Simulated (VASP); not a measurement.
# SnTe (rock salt type) (Fm-3m) in VASP: single point with HSE06

Aim: the single point of SnTe (rock salt type) with HSE06.

All numbers are computed with VASP 6.6.1; they aren't measurements. Logs are shortened: lines on timing, memory, paths and dates and some standing lists are left out, and cuts for length are marked.

### Step 1. The cell of the first run

Symmetry: Fm-3m, No. 225, cubic system. The conventional cell has a = 6.410 Å, b = 6.410 Å, c = 6.410 Å, α = 90.00°, β = 90.00°, γ = 90.00°. Within 4.2 Å of Sn (site symmetry m-3m) lie 6 Te at 3.21 Å. Within 4.2 Å of Te (site symmetry m-3m) lie 6 Sn at 3.21 Å.

### Step 2. Single point, HSE06

Input file POSCAR:

```
SnTe
1.0
    0.0000000000      3.2050000000      3.2050000000
    3.2050000000      0.0000000000      3.2050000000
    3.2050000000      3.2050000000      0.0000000000
Sn Te
1 1
Direct
    0.0000000000      0.0000000000      0.0000000000
    0.5000000000      0.5000000000      0.5000000000
```

Input file INCAR.step1:

```
SYSTEM = SnTe
ALGO = Normal
EDIFF = 1E-5
ENCUT = 520
GGA = PE
ISIF = 2
ISMEAR = -1
LASPH = .TRUE.
LREAL = .FALSE.
LWAVE = .TRUE.
NBANDS = 17
NELM = 100
PREC = Accurate
SIGMA = 0.02
```

Input file INCAR.step2:

```
SYSTEM = SnTe
ALGO = Normal
EDIFF = 1E-6
ENCUT = 520
GGA = PE
HFSCREEN = 0.2079
ISIF = 2
ISMEAR = -1
ISTART = 1
LASPH = .TRUE.
LCHARG = .TRUE.
LELF = .TRUE.
LHFCALC = .TRUE.
LREAL = .FALSE.
LVHAR = .TRUE.
LWAVE = .FALSE.
NBANDS = 17
NELM = 100
PREC = Accurate
PRECFOCK = Normal
SIGMA = 0.02
```

Input file KPOINTS:

```
k-points
0
G
  6 6 6
  0 0 0
```

Potentials or basis: VASP PAW PBE potentials, release 64 (Sn_d, Te).

Launch:

```bash
> cat potpaw_PBE.64/Sn_d/POTCAR potpaw_PBE.64/Te/POTCAR > POTCAR
> cp INCAR.step1 INCAR
> mpirun -np 1 vasp_std > vasp.out
> cp INCAR.step2 INCAR
> mpirun -np 1 vasp_std > vasp.out
```

OUTCAR:

```text
SYSTEM = SnTe
   EDIFF = 1E-6
   ENCUT = 520
   GGA = PE
   HFSCREEN = 0.2079
   ISIF = 2
   ISMEAR = -1
   ISTART = 1
   LASPH = .TRUE.
   LHFCALC = .TRUE.
   LREAL = .FALSE.
   NELM = 100
   PREC = Accurate
   PRECFOCK = Normal

 ion  position               nearest neighbor table
   1  0.000  0.000  0.000-   2 3.21   2 3.21   2 3.21   2 3.21   2 3.21   2 3.21
   2  0.500  0.500  0.500-   1 3.21   1 3.21   1 3.21   1 3.21   1 3.21   1 3.21

  LATTYP: Found a face centered cubic cell.
 ALAT       =     6.4100000000

  Lattice vectors:

 A1 = (   0.0000000000,   3.2050000000,   3.2050000000)
 A2 = (   3.2050000000,   0.0000000000,   3.2050000000)
 A3 = (   3.2050000000,   3.2050000000,   0.0000000000)

Analysis of symmetry for initial positions (statically):
=====================================================================
 Subroutine PRICEL returns:
 Original cell was already a primitive cell.

 Routine SETGRP: Setting up the symmetry group for a
 face centered cubic supercell.

 Subroutine GETGRP returns: Found 48 space group operations
 (whereof 48 operations were pure point group operations)
 out of a pool of 48 trial point group operations.

The static configuration has the point symmetry O_h .

Analysis of symmetry for dynamics (positions and initial velocities):
=====================================================================
 Subroutine PRICEL returns:
 Original cell was already a primitive cell.

 Routine SETGRP: Setting up the symmetry group for a
 face centered cubic supercell.

 Subroutine GETGRP returns: Found 48 space group operations
 (whereof 48 operations were pure point group operations)
 out of a pool of 48 trial point group operations.

The dynamic configuration has the point symmetry O_h .

 Subroutine INISYM returns: Found 48 space group operations
 (whereof 48 operations are pure point group operations),
 and found     1 'primitive' translations

----------------------------------------------------------------------------------------

                                     Primitive cell

  volume of cell :      65.8437

  direct lattice vectors                    reciprocal lattice vectors
     0.000000000  3.205000000  3.205000000    -0.156006240  0.156006240  0.156006240
     3.205000000  0.000000000  3.205000000     0.156006240 -0.156006240  0.156006240
     3.205000000  3.205000000  0.000000000     0.156006240  0.156006240 -0.156006240

  length of vectors
     4.532554467  4.532554467  4.532554467     0.270210734  0.270210734  0.270210734

  position of ions in fractional coordinates (direct lattice)
     0.000000000  0.000000000  0.000000000
     0.500000000  0.500000000  0.500000000

  ion indices of the primitive-cell ions
   primitive index   ion index
                 1           1
                 2           2

----------------------------------------------------------------------------------------

 KPOINTS: k-points

Automatic generation of k-mesh.
 Grid dimensions read from file:
 generate k-points for:    6    6    6

 Generating k-lattice:

  Cartesian coordinates                     Fractional coordinates (reciprocal lattice)
    -0.026001040  0.026001040  0.026001040     0.166666667  0.000000000  0.000000000
     0.026001040 -0.026001040  0.026001040     0.000000000  0.166666667  0.000000000
     0.026001040  0.026001040 -0.026001040     0.000000000  0.000000000  0.166666667

  Length of vectors
     0.045035122  0.045035122  0.045035122

  Shift w.r.t. Gamma in fractional coordinates (k-lattice)
     0.000000000  0.000000000  0.000000000

 Subroutine IBZKPT returns following result:
 ===========================================

 Found     16 irreducible k-points:

 Following reciprocal coordinates:
            Coordinates               Weight
  0.000000  0.000000  0.000000      1.000000
  0.166667  0.000000  0.000000      8.000000
  0.333333  0.000000  0.000000      8.000000
  0.500000  0.000000  0.000000      4.000000
  0.166667  0.166667  0.000000      6.000000
  0.333333  0.166667  0.000000     24.000000
[... 8 lines left out ...]
 -0.333333  0.333333  0.166667     24.000000
 -0.333333  0.500000  0.166667     12.000000
   k-points           NKPTS =     16   k-points in BZ     NKDIM =    216   number of bands    NBANDS=     17
   number of dos      NEDOS =    301   number of ions     NIONS =      2
   total plane-waves  NPLWV =  46656
   dimension x,y,z NGX =    36 NGY =   36 NGZ =   36
   dimension x,y,z NGXF=    72 NGYF=   72 NGZF=   72
   ions per type =               1   1
   NGX,Y,Z   is equivalent  to a cutoff of  13.20, 13.20, 13.20 a.u.
   NGXF,Y,Z  is equivalent  to a cutoff of  26.41, 26.41, 26.41 a.u.
 SYSTEM =  SnTe
   PREC   = accura    normal or accurate (medium, high low for compatibility)
   ISTART =      1    job   : 0-new  1-cont  2-samecut
   ICHARG =      0    charge: 1-file 2-atom 10-const
   ISPIN  =      1    spin polarized calculation?
   LNONCOLLINEAR =      F non collinear calculations
   LSORBIT =      F    spin-orbit coupling
   LASPH  =      T    aspherical Exc in radial PAW
   ENCUT  =  520.0 eV  38.22 Ry    6.18 a.u.   8.43  8.43  8.43*2*pi/ulx,y,z
   NELM   =    100;   NELMIN=  2; NELMDL=  0     # of ELM steps
   EDIFF  = 0.1E-05   stopping-criterion for ELM
   LREAL  =      F    real-space projection
   EDIFFG = 0.1E-04   stopping-criterion for IOM
   NSW    =      0    number of steps for IOM
   IBRION =     -1    ionic relax: 0-MD 1-quasi-New 2-CG
   NFREE  =      0    steps in history (QN), initial steepest desc. (CG)
   ISIF   =      2    stress and relaxation
   ISYM   =      3    0-nonsym 1-usesym 2-fastsym
   POTIM  = 0.5000    time-step for ionic-motion
   TEBEG  =    0.0;   TEEND  =   0.0 temperature during run
   PSTRESS=    0.0 pullay stress
   NELECT =      20.0000    total number of electrons
   NUPDOWN=      -1.0000    fix difference up-down
   EMIN   =  10.00;   EMAX   =-10.00  energy-range for DOS
   EFERMI =   0.00;   METHOD = LEGACY
   ISMEAR =    -1;   SIGMA  =   0.02  broadening in eV -4-tet -1-fermi 0-gaus
   EFERMI_NEDOS =   21; number of points for ismear=-14 and -15
   IALGO  =     38    algorithm
   IMIX   =      1    mixing-type and parameters
     AMIX     =   0.40;   BMIX     =  1.00
     AMIX_MAG =   1.60;   BMIX_MAG =  1.00
  volume/ion in A,a.u.               =      32.92       222.17
  Fermi-wavevector in a.u.,A,eV,Ry     =   1.100475  2.079596 16.477267  1.211045
  Thomas-Fermi vector in A             =   2.236887
   LORBIT       =      0    0 simple, 1 ext, 2 COOP (PROOUT), +10 PAW based schemes
   GGA     = PE    functional components
   LHFCALC =     T    Hartree Fock is set to
   PRECFOCK=normal    Normal, Fast or Accurate (Low or Medium for compatibility)
   ENCUT4O =  -1.0   cutoff for four orbital integrals eV
   NKREDX  =     1    reduce k-point grid by
   NKREDY  =     1    reduce k-point grid by
   NKREDZ  =     1    reduce k-point grid by
   AEXX    =    0.2500 exact exchange contribution
   HFSCREEN=    0.2079 screening length (either q_TF or 0.3 A-1)
   HFSCREENC=   0.2079 screening length for correlation (either q_TF or 0.3 A-1)
   ENCUTFOCK=  -1.0 apply spherical cutoff to Coloumb kernel
   IVDW    =     0    specifies the selected vdW correction
   LEPSILON=     F    determine dielectric tensor
   LRPA    =     F    only Hartree local field effects (RPA)
 non-spin polarized calculation
  energy-cutoff  :      520.00
  volume of cell :       65.84
 maximum number of plane-waves:      1807
 NGX is ok and might be reduce to    36

 number of electron      20.0000005 magnetization

 Free energy of the ion-electron system (eV)
  ---------------------------------------------------
  ext. energy  EPLUGINS =         0.00000000
  ---------------------------------------------------
  free energy    TOTEN  =        -9.02529241 eV

  energy without entropy =       -9.02527349  energy(sigma->0) =       -9.02528295

 E-fermi :   6.3207     XC(G=0):  -7.7404

 val. band max:        6.1936517987   @ k =   0.5000   0.0000   0.0000
 cond. band min:       6.4478258989   @ k =   0.5000   0.0000   0.0000
 fundamental gap:      0.2541741002
 Fermi energy:         6.3207388437

 k-point     1 :       0.0000    0.0000    0.0000
  band No.  band energies     occupation
      1     -18.0714      2.00000
      2     -18.0714      2.00000
      3     -18.0628      2.00000
      4     -18.0628      2.00000
      5     -18.0628      2.00000
      6      -7.6279      2.00000
[... 9 lines left out ...]
     16      11.4754      0.00000
     17      13.5480      0.00000

 k-point     2 :       0.1667    0.0000    0.0000
  band No.  band energies     occupation
      1     -18.0725      2.00000
      2     -18.0725      2.00000
      3     -18.0625      2.00000
      4     -18.0616      2.00000
      5     -18.0616      2.00000
      6      -7.3878      2.00000
[... 9 lines left out ...]
     16      12.0509      0.00000
     17      15.1711      0.00000

 k-point     3 :       0.3333    0.0000    0.0000
  band No.  band energies     occupation
      1     -18.0750      2.00000
      2     -18.0750      2.00000
      3     -18.0619      2.00000
      4     -18.0589      2.00000
      5     -18.0589      2.00000
      6      -6.7667      2.00000
[... 9 lines left out ...]
     16      13.6156      0.00000
     17      17.3662      0.00000

 k-point     4 :       0.5000    0.0000    0.0000
  band No.  band energies     occupation
      1     -18.0764      2.00000
      2     -18.0763      2.00000
      3     -18.0616      2.00000
      4     -18.0574      2.00000
      5     -18.0574      2.00000
      6      -6.3116      2.00000
[... 9 lines left out ...]
     16      15.6820      0.00000
     17      15.6820      0.00000
[... 183 lines left out ...]
      1     -18.0800      2.00000
      2     -18.0720      2.00000
      3     -18.0626      2.00000
      4     -18.0578      2.00000
      5     -18.0565      2.00000
      6      -6.3362      2.00000
[... 9 lines left out ...]
     16      15.1884      0.00000
     17      15.7592      0.00000

 k-point    15 :      -0.3333    0.3333    0.1667
  band No.  band energies     occupation
      1     -18.0801      2.00000
      2     -18.0731      2.00000
      3     -18.0603      2.00000
      4     -18.0595      2.00000
      5     -18.0554      2.00000
      6      -6.0297      2.00000
[... 9 lines left out ...]
     16      16.7164      0.00000
     17      16.8077      0.00000

 k-point    16 :      -0.3333    0.5000    0.1667
  band No.  band energies     occupation
      1     -18.0829      2.00000
      2     -18.0707      2.00000
      3     -18.0630      2.00000
      4     -18.0572      2.00000
      5     -18.0542      2.00000
      6      -5.9475      2.00000
[... 9 lines left out ...]
     16      16.7406      0.00000
     17      18.0179      0.00000

------------------------ aborting loop because EDIFF is reached ----------------------------------------

  FORCE on cell =-STRESS in cart. coord.  units (eV):
  Direction    XX          YY          ZZ          XY          YZ          ZX
  --------------------------------------------------------------------------------------
  -------------------------------------------------------------------------------------
  Total       -0.4625930     -0.4625930     -0.4625930     -0.0000000     -0.0000000      0.0000000
  in kB      -11.2562962    -11.2562962    -11.2562962     -0.0000000     -0.0000000      0.0000000
  external PRESSURE =     -11.2562962 kB  Pullay stress =       0.0000000 kB

 VOLUME and BASIS-vectors are now :
 -----------------------------------------------------------------------------
  energy-cutoff  :      520.00
  volume of cell :       65.84
      direct lattice vectors                 reciprocal lattice vectors
     0.000000000  3.205000000  3.205000000    -0.156006240  0.156006240  0.156006240
     3.205000000  0.000000000  3.205000000     0.156006240 -0.156006240  0.156006240
     3.205000000  3.205000000  0.000000000     0.156006240  0.156006240 -0.156006240

 POSITION                                       TOTAL-FORCE (eV/Angst)
 -----------------------------------------------------------------------------------
      0.00000      0.00000      0.00000        -0.000000     -0.000000     -0.000000
      3.20500      3.20500      3.20500         0.000000      0.000000      0.000000
 -----------------------------------------------------------------------------------
    total drift:                               -0.000000      0.000003      0.000004

  FREE ENERGIE OF THE ION-ELECTRON SYSTEM (eV)
  ---------------------------------------------------
  free  energy   TOTEN  =        -9.0252924053 eV

  energy  without entropy=       -9.0252734872  energy(sigma->0) =       -9.02528295
```

Wall time 1.7 h (1 thread of Intel Xeon Platinum 8488C (Sapphire Rapids), shared host); peak memory 0.35 GiB.

Results:

* Free energy: -9.0253 eV
* Pressure: -1.1 GPa
* Band gap on the k mesh: 0.25 eV

Caveat: the PAW data sets were made with another functional, which shifts forces and pressure a little; spin-orbit coupling is left out, which moves the levels of the heavy elements.
